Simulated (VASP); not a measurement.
**CdGaH5: single point with r2SCAN+rVV10**

Crystal: CdGaH5.

```xyz
7
Lattice="3.0841 0.0000 0.0000 0.0000 3.0841 0.0000 0.0000 0.0000 6.1593" Properties=species:S:1:pos:R:3 pbc="T T T"
Cd    0.0000    0.0000    3.0796
Ga    1.5420    1.5420    0.0000
H     0.0000    0.0000    0.0000
H     1.5420    0.0000    4.4075
H     0.0000    1.5420    4.4075
H     1.5420    0.0000    1.7518
H     0.0000    1.5420    1.7518
```

```yaml
Program: VASP 6.6.1
Task: single point
Functional: r2SCAN
Dispersion: rVV10
Potentials_or_basis: VASP PAW PBE potentials, release 64 (Cd, Ga_d, H)
Cutoff: 520 eV
k_mesh: 8 × 8 × 4
Occupations: fermi-dirac, width 0.03 eV
Spin: no spin polarisation
Dipole_correction: no
Further_INCAR_settings: ALGO = Normal; EDIFF = 1e-06; NBANDS = 24
```

The pressure is 0.3 GPa, the largest force is 0.016 eV/Å and the band gap on the k mesh is zero (bands 15 and 16 overlap by 4.35 eV).

Forces in eV/Å, atoms in the order of the input:
```
Cd   0.000  0.000  0.000
Ga   0.000  0.000  0.000
H    0.000  0.000  0.000
H    0.000  0.000  0.016
H    0.000  0.000  0.016
H    0.000  0.000 -0.016
H    0.000  0.000 -0.016
```

Stress tensor (GPa, compression positive):
```
0.28 0.00 0.00
0.00 0.28 0.00
0.00 0.00 0.42
```

Levels at points of the mesh, in eV from the Fermi level:
```tsv
k point	band 13	band 14	band 15	band 16	band 17	band 18
(0.00, 0.00, 0.00)	-6.74	1.65	1.91	3.77	5.55	6.17
(0.50, 0.00, 0.00)	-3.88	-3.16	-2.53	-2.28	6.29	7.57
(0.50, 0.50, 0.00)	-2.55	-1.95	-0.53	-0.53	1.39	1.39
(0.00, 0.00, 0.50)	-3.80	0.65	1.40	2.17	4.58	6.61
(0.50, 0.00, 0.50)	-5.81	-5.16	-1.29	1.76	3.63	5.74
(0.50, 0.50, 0.50)	-2.56	-2.55	-2.55	-1.96	1.80	2.70
```

Run time: 2.8 min on 1 thread of Intel(R) Xeon(R) Platinum 8488C (Sapphire Rapids), on a shared host, peak memory 0.33 GiB.

Caveat: the PAW data sets were made with another functional, which shifts forces and pressure a little.
